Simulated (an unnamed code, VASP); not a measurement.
P in VASP and in the unnamed code

The input INCAR:

```
PREC = Accurate
ENCUT = 520
EDIFF = 1E-6
ISMEAR = 0
SIGMA = 0.15
LREAL = False
LASPH = True
NELM = 100
ALGO = Normal
ISIF = 2
LWAVE = False
LCHARG = False
GGA = PS
NBANDS = 18
```

File KPOINTS:

```
Automatic mesh
0
Gamma
  24 24 6
```

Contents of POSCAR:

```
P
1.0
   -2.4347371633      0.0000000000     -0.0052449062
    0.0000000000     -2.4346254889      0.0000000000
   -2.2110678611      0.0000000000      9.5811746899
P
4
Direct
    0.2125000000      0.0000000000      0.8750000000
    0.6625000000      0.0000000000      0.3750000000
   -0.1125000000      0.0000000000      0.1250000000
   -0.5625000000      0.0000000000      0.6250000000
```

Input for the unnamed code:

```yaml
crystal:
  lattice:
    - [-2.4347371633, 0.0, -0.0052449062]
    - [0.0, -2.4346254889, 0.0]
    - [-2.2110678611, 0.0, 9.5811746899]
  atoms:
    - { symbol: P, position: [0.2125, 0.0, 0.875] }
    - { symbol: P, position: [0.6625, 0.0, 0.375] }
    - { symbol: P, position: [-0.1125, 0.0, 0.125] }
    - { symbol: P, position: [-0.5625, 0.0, 0.625] }
basis:
  ecutwfc: 420
kpoints:
  mp_grid: { grid: [24, 24, 6] }
hamiltonian:
  xc: pbesol
scf:
  occupations: { method: gaussian, width: 0.15 }
output:
  forces: true
  stress: true
  eigenvalues: true
```

Alike in both runs: task single point; functional PBEsol; k mesh 24 × 24 × 6; occupations gaussian, width 0.15 eV; no spin polarisation.

|  | VASP | unnamed code |
| --- | --- | --- |
| version | VASP 6.6.1 | unnamed code |
| potentials or method | VASP PAW PBE potentials, release 64 (P) | scalar-relativistic, plane waves, PAW |
| plane-wave cutoff (eV) | 520 | 420 |
| valence electrons in the cell | 20 | 20 |

```csv
,VASP,unnamed code,unnamed code less VASP
gap on the k mesh at the Fermi level (eV),none,none,-
pressure (GPa),-0.2,-0.3,-0.09
"traceless stress, the component that is largest in VASP (GPa)",2.48,2.49,+0.009
rms of the force components (eV/Å),0.092,0.092,-0.0001
```

VASP's potentials were made for PBE, not for PBEsol. Atom by atom the forces differ by 0.000 eV/Å (rms over components). A gap of «none» marks a metal or a gap that the smearing closes. With one functional, cell and mesh, what is left measures potentials, basis and numerics.

Time and hardware:

- unnamed code: 24 s of wall time on 2 threads of an Intel Xeon Platinum 8259CL (Skylake/Cascade Lake), started by `dft run input.yaml --threads 2 --pin off --max-ram 5120MiB --backend cpu --events-out ev --progress --plain --runs-dir out`.

Each run was timed once on a shared host, so it is rough. A time includes anything else that the run computed. The unnamed code was a development build. These times show the scale of the cost.
